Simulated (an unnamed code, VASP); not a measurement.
# TaSiO4: VASP beside the unnamed code

```xyz
6
Lattice="5.4247 0.0000 0.0000 0.0000 5.4247 0.0000 0.0000 0.0000 3.0253" Properties=species:S:1:pos:R:3 pbc="T T T"
Ta    0.0000    0.0000    1.5127
Si    2.7124    2.7124    0.0000
O     3.5321    0.0000    1.5127
O     1.8926    0.0000    1.5127
O     0.0000    3.5321    1.5127
O     0.0000    1.8926    1.5127
```

Alike in both runs: functional PBE; k mesh 4 × 4 × 6; occupations gaussian, width 0.1 eV; no spin polarisation.

The unnamed code relaxed the structure, and its values are those at the end. VASP's run is a single point on that final structure, the one shown.

|  | VASP | unnamed code |
| --- | --- | --- |
| version | VASP 6.6.1 | unnamed code |
| potentials or method | VASP PAW PBE potentials, release 64 (Ta_sv_GW, Si, O_h) | scalar-relativistic, plane waves, PAW |
| plane-wave cutoff (eV) | 1340 | 420 |
| valence electrons in the cell | 41 | 41 |

VASP gave:

| Item | Value |
| --- | --- |
| gap on the k mesh at the Fermi level (eV) | none |
| pressure (GPa) | 0.2 |
| rms of the force components (eV/Å) | 0.026 |

Q: Estimate the unnamed code's values.

A: gap on the k mesh at the Fermi level (eV): none; pressure (GPa): 0.2; rms of the force components (eV/Å): 0.001.

A gap of «none» marks a metal or a gap that the smearing closes.

Spin-orbit coupling is off throughout.

Run times:

|  | VASP | unnamed code |
| --- | --- | --- |
| wall time | not given | 60 s |
| run on | 1 core | 1 thread |
| processor | Intel Xeon Platinum 8259CL (Skylake/Cascade Lake) | Arm Neoverse V2 |
| launch command | `mpirun -np 1 vasp_std > vasp.out` | `dft run input.yaml --threads 1 --pin off --max-ram 2560MiB --backend cpu --events-out ev --progress --plain --runs-dir out` |

Each run was timed once on a host shared with other jobs, which can slow it. The unnamed code's time covers its whole relaxation, of 19 steps. The unnamed code was a development build.
